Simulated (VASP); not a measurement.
# Mn (P6_3/mmc) in VASP: single point with LDA

Aim: the single point of Mn with LDA.

Everything below comes from runs of VASP 6.6.1. Logs are shortened: lines on timing, memory, paths and dates and some standing lists are left out, and cuts for length are marked.

## 1. The cell of the first run

Symmetry: P6_3/mmc, No. 194, hexagonal system. The conventional cell has a = 2.484 Å, b = 2.484 Å, c = 4.026 Å, α = 90.00°, β = 90.00°, γ = 120.00°. Mn (site symmetry -6m2) has 12 Mn at 2.47 to 2.48 Å within 3.3 Å.

This isn't the form of Mn at room conditions, which is a 58-atom cubic cell.

## 2. Single point, LDA, collinear spin, ferromagnetic start

File INCAR:

```
SYSTEM = Mn
PREC = Accurate
ENCUT = 500
EDIFF = 1E-6
ISMEAR = -1
SIGMA = 0.05
LREAL = .FALSE.
LASPH = .TRUE.
NELM = 200
ALGO = Normal
ISIF = 2
LWAVE = .FALSE.
LCHARG = .FALSE.
ISPIN = 2
MAGMOM = 4 4
LORBIT = 11
LMAXMIX = 4
GGA = CA
NBANDS = 24
GGA_COMPAT = .FALSE.
```

File KPOINTS:

```
Automatic mesh
0
G
  11 11 6
  0 0 0
```

File POSCAR:

```
Mn
1.0
    2.4836457705      0.0000000000      0.0000000000
   -1.2418228852      2.1509003313      0.0000000000
    0.0000000000      0.0000000000      4.0261950000
Mn
2
Direct
    0.6666666667      0.3333333333      0.7500000000
    0.3333333333      0.6666666667      0.2500000000
```

Potentials or basis: VASP PAW LDA potentials, release 64 (Mn_pv).

Run with:

```bash
$ cat potpaw_LDA.64/Mn_pv/POTCAR > POTCAR
$ mpirun -np 1 vasp_std > vasp.out
```

OUTCAR:

```text
SYSTEM = Mn
   PREC = Accurate
   ENCUT = 500
   EDIFF = 1E-6
   ISMEAR = -1
   LREAL = .FALSE.
   LASPH = .TRUE.
   NELM = 200
   ISIF = 2
   ISPIN = 2
   LORBIT = 11
   GGA = CA

 ion  position               nearest neighbor table
   1  0.667  0.333  0.750-   2 2.47   2 2.47   2 2.47   2 2.47   2 2.47   2 2.47
   2  0.333  0.667  0.250-   1 2.47   1 2.47   1 2.47   1 2.47   1 2.47   1 2.47

  LATTYP: Found a hexagonal cell.
 ALAT       =     2.4836457705
 C/A-ratio  =     1.6210826229

  Lattice vectors:

 A1 = (   2.4836457705,   0.0000000000,   0.0000000000)
 A2 = (  -1.2418228852,   2.1509003313,   0.0000000000)
 A3 = (   0.0000000000,   0.0000000000,   4.0261950000)

Analysis of symmetry for initial positions (statically):
=====================================================================
 Subroutine PRICEL returns:
 Original cell was already a primitive cell.

 Routine SETGRP: Setting up the symmetry group for a
 hexagonal supercell.

 Subroutine GETGRP returns: Found 24 space group operations
 (whereof 12 operations were pure point group operations)
 out of a pool of 24 trial point group operations.

The static configuration has the point symmetry D_3d.
 The point group associated with its full space group is D_6h.

Analysis of symmetry for dynamics (positions and initial velocities):
=====================================================================
 Subroutine PRICEL returns:
 Original cell was already a primitive cell.

 Routine SETGRP: Setting up the symmetry group for a
 hexagonal supercell.

 Subroutine GETGRP returns: Found 24 space group operations
 (whereof 12 operations were pure point group operations)
 out of a pool of 24 trial point group operations.

The dynamic configuration has the point symmetry D_3d.
 The point group associated with its full space group is D_6h.

Analysis of structural, dynamic, and magnetic symmetry:
=====================================================================
 Subroutine PRICEL returns:
 Original cell was already a primitive cell.

 Routine SETGRP: Setting up the symmetry group for a
 hexagonal supercell.

 Subroutine GETGRP returns: Found 24 space group operations
 (whereof 12 operations were pure point group operations)
 out of a pool of 24 trial point group operations.

The overall configuration has the point symmetry D_3d.
 The point group associated with its full space group is D_6h.

 Subroutine INISYM returns: Found 24 space group operations
 (whereof 12 operations are pure point group operations),
 and found     1 'primitive' translations

----------------------------------------------------------------------------------------

                                     Primitive cell

  volume of cell :      21.5082

  direct lattice vectors                    reciprocal lattice vectors
     2.483645770  0.000000000  0.000000000     0.402633907  0.232460795  0.000000000
    -1.241822885  2.150900331  0.000000000     0.000000000  0.464921589  0.000000000
     0.000000000  0.000000000  4.026195000     0.000000000  0.000000000  0.248373464

  length of vectors
     2.483645770  2.483645771  4.026195000     0.464921589  0.464921589  0.248373464

  position of ions in fractional coordinates (direct lattice)
     0.666666667  0.333333333  0.750000000
     0.333333333  0.666666667  0.250000000

  ion indices of the primitive-cell ions
   primitive index   ion index
                 1           1
                 2           2

----------------------------------------------------------------------------------------

 KPOINTS: Automatic mesh

Automatic generation of k-mesh.
 Grid dimensions read from file:
 generate k-points for:   11   11    6

 Generating k-lattice:

  Cartesian coordinates                     Fractional coordinates (reciprocal lattice)
     0.036603082  0.021132800  0.000000000     0.090909091  0.000000000  0.000000000
     0.000000000  0.042265599  0.000000000     0.000000000  0.090909091  0.000000000
     0.000000000  0.000000000  0.041395577     0.000000000  0.000000000  0.166666667

  Length of vectors
     0.042265599  0.042265599  0.041395577

  Shift w.r.t. Gamma in fractional coordinates (k-lattice)
     0.000000000  0.000000000  0.000000000

 Subroutine IBZKPT returns following result:
 ===========================================

 Found     64 irreducible k-points:

 Following reciprocal coordinates:
            Coordinates               Weight
  0.000000  0.000000  0.000000      1.000000
  0.090909  0.000000  0.000000      6.000000
  0.181818  0.000000  0.000000      6.000000
  0.272727  0.000000  0.000000      6.000000
  0.363636  0.000000  0.000000      6.000000
  0.454545  0.000000  0.000000      6.000000
[... 16 lines left out ...]
  0.090909  0.090909  0.166667     12.000000
  0.181818  0.090909  0.166667     24.000000
 [... further k-points ...]
   k-points           NKPTS =     64   k-points in BZ     NKDIM =     64   number of bands    NBANDS=     24
   number of dos      NEDOS =    301   number of ions     NIONS =      2
   total plane-waves  NPLWV =   9720
   dimension x,y,z NGX =    18 NGY =   18 NGZ =   30
   dimension x,y,z NGXF=    36 NGYF=   36 NGZF=   60
   ions per type =               2
   NGX,Y,Z   is equivalent  to a cutoff of  12.05, 12.05, 12.39 a.u.
   NGXF,Y,Z  is equivalent  to a cutoff of  24.10, 24.10, 24.77 a.u.
 SYSTEM =  Mn
   PREC   = accura    normal or accurate (medium, high low for compatibility)
   ISTART =      0    job   : 0-new  1-cont  2-samecut
   ICHARG =      2    charge: 1-file 2-atom 10-const
   ISPIN  =      2    spin polarized calculation?
   LNONCOLLINEAR =      F non collinear calculations
   LSORBIT =      F    spin-orbit coupling
   LASPH  =      T    aspherical Exc in radial PAW
   ENCUT  =  500.0 eV  36.75 Ry    6.06 a.u.   4.53  4.53  7.34*2*pi/ulx,y,z
   NELM   =    200;   NELMIN=  2; NELMDL= -5     # of ELM steps
   EDIFF  = 0.1E-05   stopping-criterion for ELM
   LREAL  =      F    real-space projection
   EDIFFG = 0.1E-04   stopping-criterion for IOM
   NSW    =      0    number of steps for IOM
   IBRION =     -1    ionic relax: 0-MD 1-quasi-New 2-CG
   NFREE  =      0    steps in history (QN), initial steepest desc. (CG)
   ISIF   =      2    stress and relaxation
   ISYM   =      2    0-nonsym 1-usesym 2-fastsym
   POTIM  = 0.5000    time-step for ionic-motion
   TEBEG  =    0.0;   TEEND  =   0.0 temperature during run
   PSTRESS=    0.0 pullay stress
   NELECT =      26.0000    total number of electrons
   NUPDOWN=      -1.0000    fix difference up-down
   EMIN   =  10.00;   EMAX   =-10.00  energy-range for DOS
   EFERMI =   0.00;   METHOD = LEGACY
   ISMEAR =    -1;   SIGMA  =   0.05  broadening in eV -4-tet -1-fermi 0-gaus
   EFERMI_NEDOS =   21; number of points for ismear=-14 and -15
   IALGO  =     38    algorithm
   IMIX   =      4    mixing-type and parameters
     AMIX     =   0.40;   BMIX     =  1.00
     AMIX_MAG =   1.60;   BMIX_MAG =  1.00
  volume/ion in A,a.u.               =      10.75        72.57
  Fermi-wavevector in a.u.,A,eV,Ry     =   1.743938  3.295565 41.379665  3.041320
  Thomas-Fermi vector in A             =   2.815914
   LORBIT       =     11    0 simple, 1 ext, 2 COOP (PROOUT), +10 PAW based schemes
   GGA     = CA    functional components
   LHFCALC =     F    Hartree Fock is set to
   AEXX    =    0.0000 exact exchange contribution
   IVDW    =     0    specifies the selected vdW correction
   LEPSILON=     F    determine dielectric tensor
   LRPA    =     F    only Hartree local field effects (RPA)
 spin polarized calculation
  energy-cutoff  :      500.00
  volume of cell :       21.51
 maximum number of plane-waves:       569
 NGX is ok and might be reduce to    18

 number of electron      26.0000029 magnetization       0.0026819

 number of electron      26.0000029 magnetization      -0.0005477

 Free energy of the ion-electron system (eV)
  ---------------------------------------------------
  ext. energy  EPLUGINS =         0.00000000
  ---------------------------------------------------
  free energy    TOTEN  =       -20.22094312 eV

  energy without entropy =      -20.19785994  energy(sigma->0) =      -20.20940153

 E-fermi :  10.1543     XC(G=0): -14.3643

 val. band max:       10.1527884825   @ k =   0.0909   0.0909   0.0000
 cond. band min:      10.1623222146   @ k =   0.3636   0.1818   0.3333
 fundamental gap:      0.0095337321
 Fermi energy:        10.1542565361

 spin component 1

 k-point     1 :       0.0000    0.0000    0.0000
  band No.  band energies     occupation
      1     -37.7042      1.00000
      2     -37.0270      1.00000
      3     -37.0270      1.00000
      4     -36.9204      1.00000
      5     -36.9204      1.00000
      6     -36.9096      1.00000
[... 16 lines left out ...]
     23      36.4718      0.00000
     24      36.4718      0.00000
[... 598 lines left out ...]
      2     -37.2646      1.00000
      3     -37.2315      1.00000
      4     -37.1007      1.00000
      5     -36.9926      1.00000
      6     -36.9748      1.00000
[... 16 lines left out ...]
     23      32.5126      0.00000
     24      34.5865      0.00000

 [... further k-points ...]

 spin component 2

 k-point     1 :       0.0000    0.0000    0.0000
  band No.  band energies     occupation
      1     -37.7045      1.00000
      2     -37.0273      1.00000
      3     -37.0273      1.00000
      4     -36.9207      1.00000
      5     -36.9207      1.00000
      6     -36.9099      1.00000
[... 16 lines left out ...]
     23      36.4717      0.00000
     24      36.4717      0.00000
[... 598 lines left out ...]
      2     -37.2649      1.00000
      3     -37.2318      1.00000
      4     -37.1010      1.00000
      5     -36.9929      1.00000
      6     -36.9751      1.00000
[... 16 lines left out ...]
     23      32.5125      0.00000
     24      34.5864      0.00000

 [... further k-points ...]

------------------------ aborting loop because EDIFF is reached ----------------------------------------

  FORCE on cell =-STRESS in cart. coord.  units (eV):
  Direction    XX          YY          ZZ          XY          YZ          ZX
  --------------------------------------------------------------------------------------
  -------------------------------------------------------------------------------------
  Total       -2.5646360     -2.5646360     -2.7233048     -0.0000000      0.0000000      0.0000000
  in kB     -191.0431971   -191.0431971   -202.8626434     -0.0000000      0.0000000      0.0000000
  external PRESSURE =    -194.9830125 kB  Pullay stress =       0.0000000 kB

 VOLUME and BASIS-vectors are now :
 -----------------------------------------------------------------------------
  energy-cutoff  :      500.00
  volume of cell :       21.51
      direct lattice vectors                 reciprocal lattice vectors
     2.483645770  0.000000000  0.000000000     0.402633907  0.232460795  0.000000000
    -1.241822885  2.150900331  0.000000000     0.000000000  0.464921589  0.000000000
     0.000000000  0.000000000  4.026195000     0.000000000  0.000000000  0.248373464

 POSITION                                       TOTAL-FORCE (eV/Angst)
 -----------------------------------------------------------------------------------
      1.24182      0.71697      3.01965        -0.000000      0.000000      0.000000
     -0.00000      1.43393      1.00655         0.000000     -0.000000      0.000000
 -----------------------------------------------------------------------------------
    total drift:                               -0.000000      0.000000     -0.000000

  FREE ENERGIE OF THE ION-ELECTRON SYSTEM (eV)
  ---------------------------------------------------
  free  energy   TOTEN  =       -20.2209431155 eV

  energy  without entropy=      -20.1978599390  energy(sigma->0) =      -20.20940153

 total charge

# of ion       s       p       d       tot
------------------------------------------
    1        0.426   6.395   5.175  11.997
    2        0.426   6.395   5.175  11.997
--------------------------------------------------
tot          0.853  12.790  10.351  23.993

 magnetization (x)

# of ion       s       p       d       tot
------------------------------------------
    1        0.000   0.000  -0.000  -0.000
    2        0.000   0.000  -0.000  -0.000
--------------------------------------------------
tot          0.000   0.000  -0.000  -0.000
```

Run time: 45 s. Hardware: 1 thread of Intel Xeon (Emerald Rapids), shared host; peak memory 0.15 GiB.

What came out:

```yaml
Free_energy: -20.2209 eV
Pressure: -19.5 GPa
Band_gap_on_the_k_mesh: zero (filled and empty bands overlap)
Net_moment: 0.00 μB per cell
Valence_electrons_inside_the_program's_atomic_spheres: Mn 12.00
```

Stress tensor (GPa, compression positive):
```
-19.10   0.00   0.00
  0.00 -19.10   0.00
  0.00   0.00 -20.29
```

Caveat: the cell stands under tension; the moments typed at the start vanished in this run.
